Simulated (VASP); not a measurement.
Here is a VASP 6.6.1 calculation.

The input INCAR:

```
SYSTEM = InAs
ALGO     = Normal         ! electronic algorithm
EDIFF    = 1E-6           ! SCF threshold, eV
ENCUT    = 500            ! plane-wave cutoff, eV
GGA      = PE             ! functional
GGA_COMPAT= .FALSE.      
ISIF     = 2              ! what is computed and relaxed
ISMEAR   = 0              ! smearing method
LASPH    = .TRUE.         ! aspherical terms in the spheres
LCHARG   = .FALSE.        ! write CHGCAR
LREAL    = .FALSE.        ! projectors in reciprocal space
LWAVE    = .FALSE.        ! write WAVECAR
NBANDS   = 26             ! bands
NELM     = 120            ! most SCF steps
PREC     = Accurate       ! precision mode
SIGMA    = 0.15           ! smearing width, eV
```

File KPOINTS:

```
k-points
0
G
  10 10 8
  0 0 0
```

File POSCAR:

```
InAs
1.0
    0.0000000000     -3.0934008791     -3.0934008791
    0.0000000000      3.0934008791     -3.0934008791
    6.1868017581      0.0000000000      0.0000000000
In As
2 2
Direct
    0.4947651883      0.4947651883      0.5000000000
    0.0052348117      0.0052348117      0.0000000000
    0.0101829673      0.4898170327      0.2500000000
    0.4898170327      0.0101829673      0.7500000000
```

Potentials or basis: VASP PAW PBE potentials, release 64 (In_d, As).

Command:

```console
$ cat potpaw_PBE.64/In_d/POTCAR potpaw_PBE.64/As/POTCAR > POTCAR
$ mpirun -np 1 vasp_std > vasp.out
```

(1) Estimate the pressure.

(2) What does it give for the band gap on the k mesh?

(3) Estimate the largest force.

## Answers

(1) 0.3 GPa.

(2) 0.01 eV.

(3) 0.686 eV/Å.

Caveat: the cell differs from its parent crystal (atoms displaced along a vibrational mode); the smearing spreads over this small gap; semilocal functionals underestimate gaps, and a narrow one can read as zero; spin-orbit coupling is left out, which moves the levels of the heavy elements.

Timing: the PBE single point behind this (4 atoms in its input) took 3.1 min of wall time on one MPI rank of virtual AMD Turin. The host was shared with other jobs, which can slow a run.
